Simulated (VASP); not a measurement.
# K (Im-3m) in VASP: notebook

Runs on K. Level: PBE. Tasks: single point, relaxation of volume and atoms at fixed shape.

Program: VASP 6.6.1. These are calculated values, not measurements. Logs are shortened: lines on timing, memory, paths and dates and some standing lists are left out, and cuts for length are marked.

**1. The cell of the first run**

Symmetry: Im-3m, No. 229, cubic system. The conventional cell has a = 5.284 Å, b = 5.284 Å, c = 5.284 Å, α = 90.00°, β = 90.00°, γ = 90.00°.

**2. Single point, PBE**

File INCAR:

```
SYSTEM = K
PREC = Accurate
ENCUT = 500
EDIFF = 1E-6
ISMEAR = 0
SIGMA = 0.05
LREAL = .FALSE.
LASPH = .TRUE.
NELM = 120
ALGO = Normal
ISIF = 2
LWAVE = .FALSE.
LCHARG = .FALSE.
GGA = PE
NBANDS = 16
GGA_COMPAT = .FALSE.
```

File KPOINTS:

```
Automatic mesh
0
G
  5 5 5
  0 0 0
```

File POSCAR:

```
K
1.0
    5.2839878688      0.0000000000      0.0000000000
    0.0000000000      5.2839878688      0.0000000000
    0.0000000000      0.0000000000      5.2839878688
K
2
Direct
    0.0000000000      0.0000000000      0.0000000000
    0.5000000000      0.5000000000      0.5000000000
```

Potentials or basis: VASP PAW PBE potentials, release 64 (K_sv).

Command:

```bash
$ cat potpaw_PBE.64/K_sv/POTCAR > POTCAR
$ mpirun -np 1 vasp_std > vasp.out
```

OUTCAR:

```text
SYSTEM = K
   PREC = Accurate
   ENCUT = 500
   EDIFF = 1E-6
   ISMEAR = 0
   LREAL = .FALSE.
   LASPH = .TRUE.
   NELM = 120
   ISIF = 2
   GGA = PE

 ion  position               nearest neighbor table
   1  0.000  0.000  0.000-
   2  0.500  0.500  0.500-

  LATTYP: Found a simple cubic cell.
 ALAT       =     5.2839878688

  Lattice vectors:

 A1 = (   5.2839878688,   0.0000000000,   0.0000000000)
 A2 = (   0.0000000000,   5.2839878688,   0.0000000000)
 A3 = (   0.0000000000,   0.0000000000,   5.2839878688)

Analysis of symmetry for initial positions (statically):
=====================================================================
 Subroutine PRICEL returns following result:

  LATTYP: Found a body centered cubic cell.
 ALAT       =     5.2839878688

  Lattice vectors:

 A1 = (   2.6419939344,   2.6419939344,  -2.6419939344)
 A2 = (  -2.6419939344,   2.6419939344,   2.6419939344)
 A3 = (   2.6419939344,  -2.6419939344,   2.6419939344)

   2 primitive cells build up your supercell.

 Routine SETGRP: Setting up the symmetry group for a
 simple cubic supercell.

 Subroutine GETGRP returns: Found 48 space group operations
 (whereof 48 operations were pure point group operations)
 out of a pool of 48 trial point group operations.

The static configuration has the point symmetry O_h .

Analysis of symmetry for dynamics (positions and initial velocities):
=====================================================================
 Subroutine PRICEL returns following result:

  LATTYP: Found a body centered cubic cell.
 ALAT       =     5.2839878688

  Lattice vectors:

 A1 = (   2.6419939344,   2.6419939344,  -2.6419939344)
 A2 = (  -2.6419939344,   2.6419939344,   2.6419939344)
 A3 = (   2.6419939344,  -2.6419939344,   2.6419939344)

   2 primitive cells build up your supercell.

 Routine SETGRP: Setting up the symmetry group for a
 simple cubic supercell.

 Subroutine GETGRP returns: Found 48 space group operations
 (whereof 48 operations were pure point group operations)
 out of a pool of 48 trial point group operations.

The dynamic configuration has the point symmetry O_h .

 Subroutine INISYM returns: Found 48 space group operations
[... 73 lines left out ...]
   ICHARG =      2    charge: 1-file 2-atom 10-const
   ISPIN  =      1    spin polarized calculation?
   LNONCOLLINEAR =      F non collinear calculations
   LSORBIT =      F    spin-orbit coupling
   LASPH  =      T    aspherical Exc in radial PAW
   ENCUT  =  500.0 eV  36.75 Ry    6.06 a.u.   9.63  9.63  9.63*2*pi/ulx,y,z
   NELM   =    120;   NELMIN=  2; NELMDL= -5     # of ELM steps
   EDIFF  = 0.1E-05   stopping-criterion for ELM
   LREAL  =      F    real-space projection
   EDIFFG = 0.1E-04   stopping-criterion for IOM
   NSW    =      0    number of steps for IOM
   IBRION =     -1    ionic relax: 0-MD 1-quasi-New 2-CG
   NFREE  =      0    steps in history (QN), initial steepest desc. (CG)
   ISIF   =      2    stress and relaxation
   ISYM   =      2    0-nonsym 1-usesym 2-fastsym
   POTIM  = 0.5000    time-step for ionic-motion
   TEBEG  =    0.0;   TEEND  =   0.0 temperature during run
   PSTRESS=    0.0 pullay stress
   NELECT =      18.0000    total number of electrons
   NUPDOWN=      -1.0000    fix difference up-down
   EMIN   =  10.00;   EMAX   =-10.00  energy-range for DOS
   EFERMI =   0.00;   METHOD = LEGACY
   ISMEAR =     0;   SIGMA  =   0.05  broadening in eV -4-tet -1-fermi 0-gaus
   EFERMI_NEDOS =   21; number of points for ismear=-14 and -15
   IALGO  =     38    algorithm
   IMIX   =      4    mixing-type and parameters
     AMIX     =   0.40;   BMIX     =  1.00
     AMIX_MAG =   1.60;   BMIX_MAG =  1.00
  volume/ion in A,a.u.               =      73.77       497.80
  Fermi-wavevector in a.u.,A,eV,Ry     =   0.811965  1.534391  8.970141  0.659287
  Thomas-Fermi vector in A             =   1.921421
   LORBIT       =      0    0 simple, 1 ext, 2 COOP (PROOUT), +10 PAW based schemes
   GGA     = PE    functional components
   LHFCALC =     F    Hartree Fock is set to
   AEXX    =    0.0000 exact exchange contribution
   IVDW    =     0    specifies the selected vdW correction
   LEPSILON=     F    determine dielectric tensor
   LRPA    =     F    only Hartree local field effects (RPA)
 non-spin polarized calculation
 Gauss-broadening in eV      SIGMA  =   0.05
  energy-cutoff  :      500.00
  volume of cell :      147.53
 maximum number of plane-waves:      3763
 NGX is ok and might be reduce to    40

 number of electron      17.9999994 magnetization

 Free energy of the ion-electron system (eV)
  ---------------------------------------------------
  ext. energy  EPLUGINS =         0.00000000
  ---------------------------------------------------
  free energy    TOTEN  =        -2.07627848 eV

  energy without entropy =       -2.07419584  energy(sigma->0) =       -2.07523716

 E-fermi :  -0.0890     XC(G=0):  -5.6438

 val. band max:       -0.2375033541   @ k =   0.4000   0.4000   0.2000
 cond. band min:      -0.0400873207   @ k =   0.4000   0.2000   0.0000
 fundamental gap:      0.1974160334
 Fermi energy:        -0.0889800679

 k-point     1 :       0.0000    0.0000    0.0000
  band No.  band energies     occupation
      1     -32.2588      2.00000
      2     -32.2516      2.00000
      3     -15.7568      2.00000
      4     -15.7568      2.00000
      5     -15.7568      2.00000
      6     -15.7084      2.00000
[... 167 lines left out ...]
      3     -15.7582      2.00000
      4     -15.7502      2.00000
      5     -15.7502      2.00000
      6     -15.7301      2.00000
[... 8 lines left out ...]
     15       3.5169      0.00000
     16       3.6447      0.00000

------------------------ aborting loop because EDIFF is reached ----------------------------------------

  FORCE on cell =-STRESS in cart. coord.  units (eV):
  Direction    XX          YY          ZZ          XY          YZ          ZX
  --------------------------------------------------------------------------------------
  -------------------------------------------------------------------------------------
  Total       -0.0059979     -0.0059979     -0.0059979      0.0000000      0.0000000      0.0000000
  in kB       -0.0651368     -0.0651368     -0.0651368      0.0000000      0.0000000      0.0000000
  external PRESSURE =      -0.0651368 kB  Pullay stress =       0.0000000 kB

 VOLUME and BASIS-vectors are now :
 -----------------------------------------------------------------------------
  energy-cutoff  :      500.00
  volume of cell :      147.53
      direct lattice vectors                 reciprocal lattice vectors
     5.283987869  0.000000000  0.000000000     0.189251002  0.000000000  0.000000000
     0.000000000  5.283987869  0.000000000     0.000000000  0.189251002  0.000000000
     0.000000000  0.000000000  5.283987869     0.000000000  0.000000000  0.189251002

 POSITION                                       TOTAL-FORCE (eV/Angst)
 -----------------------------------------------------------------------------------
      0.00000      0.00000      0.00000        -0.000000     -0.000000     -0.000000
      2.64199      2.64199      2.64199         0.000000      0.000000      0.000000
 -----------------------------------------------------------------------------------
    total drift:                               -0.000000      0.000000     -0.000000

  FREE ENERGIE OF THE ION-ELECTRON SYSTEM (eV)
  ---------------------------------------------------
  free  energy   TOTEN  =        -2.0762784766 eV

  energy  without entropy=       -2.0741958415  energy(sigma->0) =       -2.07523716
```

OSZICAR:

```text
N       E                     dE             d eps       ncg     rms          rms(c)
DAV:   1     0.108711325434E+03    0.10871E+03   -0.70420E+03   320   0.870E+02
DAV:   2     0.492107754931E+01   -0.10379E+03   -0.10149E+03   384   0.252E+02
DAV:   3    -0.173488135848E+01   -0.66560E+01   -0.66434E+01   608   0.479E+01
DAV:   4    -0.207225274666E+01   -0.33737E+00   -0.33737E+00   464   0.734E+00
DAV:   5    -0.207504884788E+01   -0.27961E-02   -0.27961E-02   528   0.668E-01    0.280E+00
DAV:   6    -0.207534648191E+01   -0.29763E-03   -0.22968E-03   480   0.307E-01    0.173E+00
DAV:   7    -0.207609620725E+01   -0.74973E-03   -0.46587E-03   416   0.413E-01    0.705E-02
DAV:   8    -0.207625152361E+01   -0.15532E-03   -0.57007E-04   496   0.177E-01    0.302E-02
DAV:   9    -0.207627838621E+01   -0.26863E-04   -0.18870E-05   456   0.366E-02    0.150E-02
DAV:  10    -0.207627847658E+01   -0.90367E-07   -0.87935E-06   440   0.213E-02
   1 F= -.20762785E+01 E0= -.20752372E+01  d E =-.208264E-02
```

stdout:

```text
POSCAR found type information on POSCAR K
 POSCAR found :  1 types and       2 ions
 scaLAPACK will be used
 LDA part: xc-table for (Slater+PW92), standard interpolation
 POSCAR, INCAR and KPOINTS ok, starting setup
 FFT: planning ... GRIDC
 FFT: planning ... GRID_SOFT
 FFT: planning ... GRID
 WAVECAR not read
 entering main loop
```

Run time: 20 s. Hardware: 1 thread of Intel Xeon 8481C, shared host; peak memory 0.23 GiB.

Results:

```yaml
Free_energy: -2.0763 eV
Pressure: 0.0 GPa
Band_gap_on_the_k_mesh: zero (bands 9 and 10 overlap by 0.60 eV)
```

**3. Relaxation of volume and atoms at fixed shape, PBE**

This run uses another cell than the first one, of 71.12 Å³/atom.

File INCAR:

```
SYSTEM = K
ALGO = Normal
EDIFF = 1E-7
EDIFFG = -0.03
ENCUT = 500
GGA = PE
GGA_COMPAT = .FALSE.
IBRION = 2
ISIF = 8
ISMEAR = 0
LASPH = .TRUE.
LCHARG = .FALSE.
LREAL = .FALSE.
LWAVE = .FALSE.
NELM = 120
NELMIN = 4
NSW = 80
PREC = Accurate
SIGMA = 0.05
```

File KPOINTS:

```
k-points
0
G
  5 5 5
  0 0 0
```

File POSCAR:

```
K
1.0
    5.2200000000      0.0000000000      0.0000000000
    0.0000000000      5.2200000000      0.0000000000
    0.0000000000      0.0000000000      5.2200000000
K
2
Direct
    0.0000000000      0.0000000000      0.0000000000
    0.5000000000      0.5000000000      0.5000000000
```

Potentials or basis: VASP PAW PBE potentials, release 64 (K_sv).

Command:

```bash
$ cat potpaw_PBE.64/K_sv/POTCAR > POTCAR
$ mpirun -np 1 vasp_std > vasp.out
```

It took 59 s on 1 thread of Intel Xeon 8481C, shared host; peak memory 0.24 GiB.

It converged, with:

```yaml
Free_energy: -2.0758 eV
Relaxed_volume: 73.58 Å³/atom
Relaxed_cell: a = 5.280 Å, b = 5.280 Å, c = 5.280 Å, α = 90.00°, β = 90.00°, γ = 90.00°
Space_group_after_relaxing_to_0.1_Å: Im-3m (No. 229)
Energy_gained_by_relaxing: 1.0 meV/atom
Ionic_steps: 3
Pressure_after_relaxing: 0.0 GPa
Band_gap_on_the_k_mesh: zero (bands 9 and 10 overlap by 0.60 eV)
```

The path:
```
step  energy change (eV)  largest force (eV/Å)  pressure (GPa)  volume (Å³)
   1              0.0000                0.0000            0.13       142.24
   2             -0.0009                0.0000            0.10       143.47
   3             -0.0021                0.0000            0.00       147.16
```

Final structure:
```yaml
crystal:
  lattice:
    - [5.27955, 0.00000, 0.00000]
    - [0.00000, 5.27955, 0.00000]
    - [0.00000, 0.00000, 5.27955]
  atoms:
    - { symbol: K, position: [0.00000, 0.00000, 0.00000] }
    - { symbol: K, position: [0.50000, 0.50000, 0.50000] }
```

Levels at points of the mesh, in eV from the Fermi level:
| k point | band 5 | band 6 | band 7 | band 8 | band 9 | band 10 | band 11 | band 12 | band 13 |
| --- | --- | --- | --- | --- | --- | --- | --- | --- | --- |
| (0.00, 0.00, 0.00) | -15.67 | -15.62 | -15.62 | -15.62 | -2.19 | 1.64 | 1.64 | 3.44 | 3.44 |

The gap in the log of VASP goes by the Fermi energy; the results here count the filled bands.